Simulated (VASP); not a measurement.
Li2Zr2O3, 7 atoms in the cell. It takes space group P4/mmm (No. 123, tetragonal). Conventional cell: a = 4.400 Å, b = 4.400 Å, c = 4.200 Å, α = 90.00°, β = 90.00°, γ = 90.00°. Li (site symmetry mmm) has 4 O at 2.10 to 2.20 Å within 2.8 Å. Zr (site symmetry 4/mmm) has 6 O at 2.10 to 2.20 Å within 2.8 Å. Zr (site symmetry 4/mmm) has 4 O at 2.20 Å within 2.9 Å. Within 2.8 Å of O (site symmetry mmm) lie 2 Li at 2.10 Å and 4 Zr at 2.20 Å. O (site symmetry 4/mmm) has 2 Zr at 2.10 Å and 4 Li at 2.20 Å within 2.8 Å. 

- Program: VASP 6.6.1
- Task: relaxation of cell and atoms
- Functional: PBE
- Potentials or basis: VASP PAW PBE potentials, release 64 (Li_sv, Zr_sv, O)
- Cutoff: 750 eV
- k mesh: 3 × 3 × 3
- Occupations: gaussian, width 0.15 eV
- Spin: no spin polarisation
- Dipole correction: no
- Further INCAR settings: ALGO = Normal; EDIFF = 1e-07; IBRION = 2; EDIFFG = -0.08; NSW = 36; ISIF = 3

Potentials or basis: VASP PAW PBE potentials, release 64 (Li_sv, Zr_sv, O).

Run with:

```bash
$ cat potpaw_PBE.64/Li_sv/POTCAR potpaw_PBE.64/Zr_sv/POTCAR potpaw_PBE.64/O/POTCAR > POTCAR
$ mpirun -np 1 vasp_std > vasp.out
```

Hardware: 1 thread of Intel Xeon 8481C (shared host).

Question: How long does it take, and how much memory?

Answer: Wall time 2.6 min on 1 thread of Intel Xeon 8481C (shared host), peak memory 0.26 GiB. Counts: scf iterations 40, k points 6, ion steps 3.
